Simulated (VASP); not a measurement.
Wanted: the native input for a VASP 6.6.1 run.

```yaml
Task: single point
Functional: LDA
Potentials_or_basis: VASP PAW LDA potentials, release 64 (C)
Cutoff: 600 eV
k_mesh: 15 × 15 × 5
Occupations: fermi-dirac, width 0.05 eV
Spin: no spin polarisation
Dipole_correction: no
Further_INCAR_settings: ALGO = Normal; EDIFF = 1e-06; NBANDS = 16
```

The structure of C lies in POSCAR:

```
C
1.0
    2.4449557973      0.0000000000      0.0000000000
   -1.2224778987      2.1173938316      0.0000000000
    0.0000000000      0.0000000000      6.6424062773
C
4
Direct
    0.0000000000      0.0000000000      0.2500000000
    0.0000000000      0.0000000000      0.7500000000
    0.3333333333      0.6666666667      0.2500000000
    0.6666666667      0.3333333333      0.7500000000
```

One way to write it, as run:

INCAR

```
PREC     = Accurate       # precision mode
ENCUT    = 600            # plane-wave cutoff, eV
EDIFF    = 1E-6           # SCF threshold, eV
ISMEAR   = -1             # smearing method
SIGMA    = 0.05           # smearing width, eV
LREAL    = False          # projectors in reciprocal space
LASPH    = True           # aspherical terms in the spheres
NELM     = 120            # most SCF steps
ALGO     = Normal         # electronic algorithm
ISIF     = 2              # what is computed and relaxed
LWAVE    = False          # write WAVECAR
LCHARG   = False          # write CHGCAR
NBANDS   = 16             # bands
GGA_COMPAT= False
```

KPOINTS

```
Automatic mesh
0
Gamma
  15 15 5
```

Potentials or basis: VASP PAW LDA potentials, release 64 (C).

Launch:

```bash
$ cat potpaw_LDA.64/C/POTCAR > POTCAR
$ mpirun -np 1 vasp_std > vasp.out
```

It gave:

```yaml
Pressure: 0.3 GPa
Band_gap_on_the_k_mesh: zero (bands 8 and 9 overlap by 0.04 eV)
```

It took 32 s on 1 thread of Intel Xeon 8481C (shared host), peak memory 0.16 GiB.
